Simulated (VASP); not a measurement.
# Si8NO16 (a cell with a defect) in VASP: single point with LDA

Aim: the single point of Si8NO16 (a cell with a defect) with LDA.

Everything below comes from runs of VASP 6.6.1. Logs are shortened: lines on timing, memory, paths and dates and some standing lists are left out, and cuts for length are marked.

### 1 The cell of the first run

The cell holds a defect, 25 atoms: a = 8.726 Å, b = 8.726 Å, c = 7.186 Å, α = 65.69°, β = 65.69°, γ = 48.63°.

### 2 Single point, LDA

Contents of INCAR:

```
SYSTEM = Si8NO16
  ALGO = Normal
  EDIFF = 1E-6
  ENCUT = 520
  GGA = CA
  GGA_COMPAT = .False.
  ISIF = 2
  ISMEAR = -1
  LASPH = .True.
  LCHARG = .False.
  LREAL = .False.
  LWAVE = .False.
  NBANDS = 84
  NELECT = 134.0
  NELM = 120
  PREC = Accurate
  SIGMA = 0.01
```

Contents of KPOINTS:

```
Automatic mesh
0
Gamma
  1 1 1
  0.25 0.25 0.25
```

Contents of POSCAR:

```
Si8NO16
1.0
    0.0000000000      5.0813926900      7.0944098900
    5.0813926900      0.0000000000      7.0944098900
    5.0813926900      5.0813926900      0.0000000000
Si O N
8 16 1
Direct
    0.2468802000      0.2791258300      0.4513271900
    0.7474653700      0.7907536000      0.9349202500
    0.0854905200      0.6830331900      0.0890537000
    0.5827274700      0.1931222000      0.6083869400
    0.4225743000      0.8592672100      0.3578317000
    0.9203633900      0.3647171200      0.8684508000
    0.0052544700      0.0177657900      0.2742053500
    0.5057708100      0.5279321200      0.7746881500
    0.1174637500      0.2467983600      0.6873040900
    0.5986394800      0.7656817200      0.1553553400
    0.4992763600      0.3675942500      0.7240650700
    0.9991453500      0.8680242500      0.2087750100
    0.4198903400      0.2940061900      0.4660050800
    0.8930455200      0.8346919100      0.9552093700
    0.2165781000      0.8910578700      0.3592837000
    0.7165577700      0.3968333700      0.8609568300
   -0.0135225400      0.2135641800      0.0892299800
    0.5193476500      0.6873190500      0.5598291400
    0.3750837500      0.0712347800      0.3610414000
    0.8693534300      0.5890127100      0.8363122200
    0.3023894800      0.6633982300      0.9400760700
    0.8118238400      0.1200297900      0.4663926300
    0.1617471700      0.4440875300      0.0782170800
    0.5940388400      0.9941247900      0.7775950900
    0.0764554800     -0.5049772000      1.2995805900
```

Potentials or basis: VASP PAW LDA potentials, release 64 (Si, O, N).

Launch:

```sh
> cat potpaw_LDA.64/Si/POTCAR potpaw_LDA.64/O/POTCAR potpaw_LDA.64/N/POTCAR > POTCAR
> mpirun -np 1 vasp_std > vasp.out
```

OUTCAR:

```text
SYSTEM = Si8NO16
   EDIFF = 1E-6
   ENCUT = 520
   GGA = CA
   ISIF = 2
   ISMEAR = -1
   LASPH = .True.
   LREAL = .False.
   NELECT = 134.0
   NELM = 120
   PREC = Accurate

 ion  position               nearest neighbor table
   1  0.247  0.279  0.451-  19 1.63   9 1.64  13 1.65  25 1.70   4 3.09   6 3.11
   2  0.747  0.791  0.935-  14 1.62  10 1.62  20 1.63  24 1.64   3 3.00   4 3.04   6 3.13   5 3.13

   3  0.085  0.683  0.089-  21 1.68  14 1.69  12 1.71  25 1.74  23 1.75   2 3.00   8 3.09
   4  0.583  0.193  0.608-  22 1.62  11 1.62  24 1.62  13 1.63   2 3.04   1 3.09
   5  0.423  0.859  0.358-  19 1.61  18 1.62  10 1.62  15 1.62   8 3.12   2 3.13
   6  0.920  0.365  0.868-  17 1.62   9 1.62  20 1.63  16 1.63   1 3.11   7 3.12   2 3.13
   7  0.005  0.018  0.274-  12 1.60  17 1.63  22 1.63  15 1.64   6 3.12
   8  0.506  0.528  0.775-  21 1.61  18 1.62  11 1.62  16 1.63   3 3.09   5 3.12
   9  0.117  0.247  0.687-   6 1.62   1 1.64
  10  0.599  0.766  0.155-   5 1.62   2 1.62
  11  0.499  0.368  0.724-   4 1.62   8 1.62
  12  0.999  0.868  0.209-   7 1.60   3 1.71
  13  0.420  0.294  0.466-   4 1.63   1 1.65
  14  0.893  0.835  0.955-   2 1.62   3 1.69
[... 8 lines left out ...]
  23  0.162  0.444  0.078-  25 1.57   3 1.75
  24  0.594  0.994  0.778-   4 1.62   2 1.64
  25  0.076  0.495  0.300-  23 1.57   1 1.70   3 1.74

  LATTYP: Found a body centered tetragonal cell.
 ALAT       =     7.1861744579
 C/A-ratio  =     1.9744608015

  Lattice vectors:

 A1 = (  -5.0813926900,   0.0000000000,   7.0944098900)
 A2 = (   5.0813926900,   0.0000000000,   7.0944098900)
 A3 = (   0.0000000000,   5.0813926900,  -7.0944098900)

Analysis of symmetry for initial positions (statically):
=====================================================================
 Subroutine PRICEL returns:
 Original cell was already a primitive cell.

 Routine SETGRP: Setting up the symmetry group for a
 body centered tetragonal supercell.

 Subroutine GETGRP returns: Found  1 space group operations
 (whereof  1 operations were pure point group operations)
 out of a pool of 16 trial point group operations.

The static configuration has the point symmetry C_1 .

Analysis of symmetry for dynamics (positions and initial velocities):
=====================================================================
 Subroutine PRICEL returns:
 Original cell was already a primitive cell.

 Routine SETGRP: Setting up the symmetry group for a
 body centered tetragonal supercell.

 Subroutine GETGRP returns: Found  1 space group operations
 (whereof  1 operations were pure point group operations)
 out of a pool of 16 trial point group operations.

The dynamic configuration has the point symmetry C_1 .

 Subroutine INISYM returns: Found  1 space group operations
 (whereof  1 operations are pure point group operations),
 and found     1 'primitive' translations

----------------------------------------------------------------------------------------

                                     Primitive cell

  volume of cell :     366.3632

  direct lattice vectors                    reciprocal lattice vectors
     0.000000000  5.081392690  7.094409890    -0.098398221  0.098398221  0.070478025
     5.081392690  0.000000000  7.094409890     0.098398221 -0.098398221  0.070478025
     5.081392690  5.081392690  0.000000000     0.098398221  0.098398221 -0.070478025

  length of vectors
     8.726465685  8.726465685  7.186174458     0.155985806  0.155985806  0.155985806

  position of ions in fractional coordinates (direct lattice)
     0.246880200  0.279125830  0.451327190
     0.747465370  0.790753600  0.934920250
     0.085490520  0.683033190  0.089053700
     0.582727470  0.193122200  0.608386940
     0.422574300  0.859267210  0.357831700
     0.920363390  0.364717120  0.868450800
[... 17 lines left out ...]
     0.594038840  0.994124790  0.777595090
     0.076455480  0.495022800  0.299580590

  ion indices of the primitive-cell ions
   primitive index   ion index
                 1           1
                 2           2
                 3           3
                 4           4
                 5           5
                 6           6
[... 17 lines left out ...]
                24          24
                25          25

----------------------------------------------------------------------------------------

 KPOINTS: Automatic mesh

Automatic generation of k-mesh.
 Grid dimensions read from file:
 generate k-points for:    1    1    1

 Generating k-lattice:

  Cartesian coordinates                     Fractional coordinates (reciprocal lattice)
    -0.098398221  0.098398221  0.070478025     1.000000000  0.000000000  0.000000000
     0.098398221 -0.098398221  0.070478025     0.000000000  1.000000000  0.000000000
     0.098398221  0.098398221 -0.070478025    -0.000000000 -0.000000000  1.000000000

  Length of vectors
     0.155985806  0.155985806  0.155985806

  Shift w.r.t. Gamma in fractional coordinates (k-lattice)
     0.250000000  0.250000000  0.250000000

 Subroutine IBZKPT returns following result:
 ===========================================

 Found      4 irreducible k-points:

 Following reciprocal coordinates:
            Coordinates               Weight
  0.250000  0.250000  0.250000      2.000000
  0.250000 -0.000000  0.000000      2.000000
 -0.000000 -0.000000 -0.250000      2.000000
 -0.000000  0.250000  0.000000      2.000000
   k-points           NKPTS =      4   k-points in BZ     NKDIM =      4   number of bands    NBANDS=     84
   number of dos      NEDOS =    301   number of ions     NIONS =     25
   total plane-waves  NPLWV = 264600
   dimension x,y,z NGX =    70 NGY =   70 NGZ =   54
   dimension x,y,z NGXF=   140 NGYF=  140 NGZF=  108
   ions per type =               8  16   1
   NGX,Y,Z   is equivalent  to a cutoff of  13.34, 13.34, 12.49 a.u.
   NGXF,Y,Z  is equivalent  to a cutoff of  26.67, 26.67, 24.98 a.u.
 SYSTEM =  Si8NO16
   PREC   = accura    normal or accurate (medium, high low for compatibility)
   ISTART =      0    job   : 0-new  1-cont  2-samecut
   ICHARG =      2    charge: 1-file 2-atom 10-const
   ISPIN  =      1    spin polarized calculation?
   LNONCOLLINEAR =      F non collinear calculations
   LSORBIT =      F    spin-orbit coupling
   LASPH  =      T    aspherical Exc in radial PAW
   ENCUT  =  520.0 eV  38.22 Ry    6.18 a.u.  16.23 16.23 13.36*2*pi/ulx,y,z
   NELM   =    120;   NELMIN=  2; NELMDL= -5     # of ELM steps
   EDIFF  = 0.1E-05   stopping-criterion for ELM
   LREAL  =      F    real-space projection
   EDIFFG = 0.1E-04   stopping-criterion for IOM
   NSW    =      0    number of steps for IOM
   IBRION =     -1    ionic relax: 0-MD 1-quasi-New 2-CG
   NFREE  =      0    steps in history (QN), initial steepest desc. (CG)
   ISIF   =      2    stress and relaxation
   ISYM   =      2    0-nonsym 1-usesym 2-fastsym
   POTIM  = 0.5000    time-step for ionic-motion
   TEBEG  =    0.0;   TEEND  =   0.0 temperature during run
   PSTRESS=    0.0 pullay stress
   NELECT =     134.0000    total number of electrons
   NUPDOWN=      -1.0000    fix difference up-down
   EMIN   =  10.00;   EMAX   =-10.00  energy-range for DOS
   EFERMI =   0.00;   METHOD = LEGACY
   ISMEAR =    -1;   SIGMA  =   0.01  broadening in eV -4-tet -1-fermi 0-gaus
   EFERMI_NEDOS =   21; number of points for ismear=-14 and -15
   IALGO  =     38    algorithm
   IMIX   =      4    mixing-type and parameters
     AMIX     =   0.40;   BMIX     =  1.00
     AMIX_MAG =   1.60;   BMIX_MAG =  1.00
  volume/ion in A,a.u.               =      14.65        98.89
  Fermi-wavevector in a.u.,A,eV,Ry     =   1.170772  2.212439 18.649617  1.370708
  Thomas-Fermi vector in A             =   2.307226
   LORBIT       =      0    0 simple, 1 ext, 2 COOP (PROOUT), +10 PAW based schemes
   GGA     = CA    functional components
   LHFCALC =     F    Hartree Fock is set to
   AEXX    =    0.0000 exact exchange contribution
   IVDW    =     0    specifies the selected vdW correction
   LEPSILON=     F    determine dielectric tensor
   LRPA    =     F    only Hartree local field effects (RPA)
 non-spin polarized calculation
  energy-cutoff  :      520.00
  volume of cell :      366.36
 maximum number of plane-waves:      9873
 NGX is ok and might be reduce to    70

 number of electron     134.0000003 magnetization

 Free energy of the ion-electron system (eV)
  ---------------------------------------------------
  ext. energy  EPLUGINS =         0.00000000
  ---------------------------------------------------
  free energy    TOTEN  =      -209.36491994 eV

  energy without entropy =     -209.36491994  energy(sigma->0) =     -209.36491994

 E-fermi :   2.5259     XC(G=0):  -8.9321

 val. band max:        2.2075733165   @ k =  -0.0000   0.2500   0.0000
 cond. band min:       5.3233726565   @ k =  -0.0000  -0.0000  -0.2500
 fundamental gap:      3.1157993400
 Fermi energy:         2.5258867220

 k-point     1 :       0.2500    0.2500    0.2500
  band No.  band energies     occupation
      1     -19.3942      2.00000
      2     -18.8867      2.00000
      3     -18.7742      2.00000
      4     -18.6214      2.00000
      5     -18.3744      2.00000
      6     -18.2553      2.00000
[... 71 lines left out ...]
     78       8.8105      0.00000
     79       8.8599      0.00000

 k-point     2 :       0.2500   -0.0000    0.0000
  band No.  band energies     occupation
      1     -19.3933      2.00000
      2     -18.8701      2.00000
      3     -18.7762      2.00000
      4     -18.6737      2.00000
      5     -18.3401      2.00000
      6     -18.2361      2.00000
[... 71 lines left out ...]
     78       8.8041      0.00000
     79       8.8999      0.00000

 k-point     3 :      -0.0000   -0.0000   -0.2500
  band No.  band energies     occupation
      1     -19.3912      2.00000
      2     -18.8883      2.00000
      3     -18.8110      2.00000
      4     -18.5715      2.00000
      5     -18.3742      2.00000
      6     -18.2727      2.00000
[... 71 lines left out ...]
     78       8.8025      0.00000
     79       8.9663      0.00000

 k-point     4 :      -0.0000    0.2500    0.0000
  band No.  band energies     occupation
      1     -19.3918      2.00000
      2     -18.8966      2.00000
      3     -18.8083      2.00000
      4     -18.5243      2.00000
      5     -18.3927      2.00000
      6     -18.3203      2.00000
[... 71 lines left out ...]
     78       8.8353      0.00000
     79       8.9390      0.00000
 [bands above 79 left out]

------------------------ aborting loop because EDIFF is reached ----------------------------------------

  FORCE on cell =-STRESS in cart. coord.  units (eV):
  Direction    XX          YY          ZZ          XY          YZ          ZX
  --------------------------------------------------------------------------------------
  -------------------------------------------------------------------------------------
  Total       -4.7512241     -2.3096802     -3.6582724      0.6903062     -2.4600972     -2.1140138
  in kB      -20.7780269    -10.1006807    -15.9983365      3.0188434    -10.7584837     -9.2449936
  external PRESSURE =     -15.6256814 kB  Pullay stress =       0.0000000 kB

 VOLUME and BASIS-vectors are now :
 -----------------------------------------------------------------------------
  energy-cutoff  :      520.00
  volume of cell :      366.36
      direct lattice vectors                 reciprocal lattice vectors
     0.000000000  5.081392690  7.094409890    -0.098398221  0.098398221  0.070478025
     5.081392690  0.000000000  7.094409890     0.098398221 -0.098398221  0.070478025
     5.081392690  5.081392690  0.000000000     0.098398221  0.098398221 -0.070478025

 POSITION                                       TOTAL-FORCE (eV/Angst)
 -----------------------------------------------------------------------------------
      3.71172      3.54787      3.73170        -0.035047      0.091432     -0.014079
      8.76883      8.54886     10.91276        -0.009992     -0.049179     -0.039425
      3.92328      0.88693      5.45222         0.082448     -0.072725      0.105502
      4.07278      6.05252      5.50420         0.038751     -0.012333     -0.000403
      6.18456      3.96555      9.09391        -0.048726      0.046297      0.002817
      6.26621      9.08967      9.11689        -0.026337      0.050781      0.005853
[... 17 lines left out ...]
      9.00280      6.96981     11.26708        -0.030135      0.219307      0.328598
      4.03769      1.91079      4.05430        -0.431515      0.036807      0.235395
 -----------------------------------------------------------------------------------
    total drift:                                0.000597      0.000484     -0.000352

  FREE ENERGIE OF THE ION-ELECTRON SYSTEM (eV)
  ---------------------------------------------------
  free  energy   TOTEN  =      -209.3649199420 eV

  energy  without entropy=     -209.3649199420  energy(sigma->0) =     -209.36491994
```

Wall time 4.2 min (1 thread of Intel Xeon (Emerald Rapids), shared host); peak memory 0.46 GiB.

Results:

| Property | Result |
| --- | --- |
| Free energy | -209.3649 eV |
| Largest force | 0.493 eV/Å |

Forces on the atoms (eV/Å):
```
Si  -0.035  0.091 -0.014
Si  -0.010 -0.049 -0.039
Si   0.082 -0.073  0.106
Si   0.039 -0.012  0.000
Si  -0.049  0.046  0.003
Si  -0.026  0.051  0.006
Si   0.068  0.044  0.017
Si  -0.014  0.024  0.011
O    0.172 -0.198  0.218
O    0.174 -0.076  0.234
O   -0.110  0.045  0.179
O   -0.135  0.063  0.180
O    0.017  0.220 -0.323
O   -0.133  0.231 -0.359
O    0.024 -0.155  0.237
O    0.038 -0.155  0.240
O   -0.140 -0.134 -0.205
O    0.040 -0.173 -0.251
O    0.167 -0.027 -0.200
O    0.185  0.117 -0.228
O   -0.223 -0.050 -0.311
O   -0.137 -0.149 -0.179
O    0.468  0.063  0.114
O   -0.030  0.219  0.329
N   -0.432  0.037  0.235
```

Levels at points of the mesh, in eV from the Fermi level:
| k point | band 65 | band 66 | band 67 | band 68 | band 69 | band 70 |
| --- | --- | --- | --- | --- | --- | --- |
| (0.25, 0.25, 0.25) | -2.96 | -1.83 | -0.33 | 2.83 | 3.48 | 5.06 |

Caveat: the cell carries a net charge on a neutralising background, which shifts energy and pressure; the cell is charged against a uniform background, so pressure and absolute levels hang on convention.
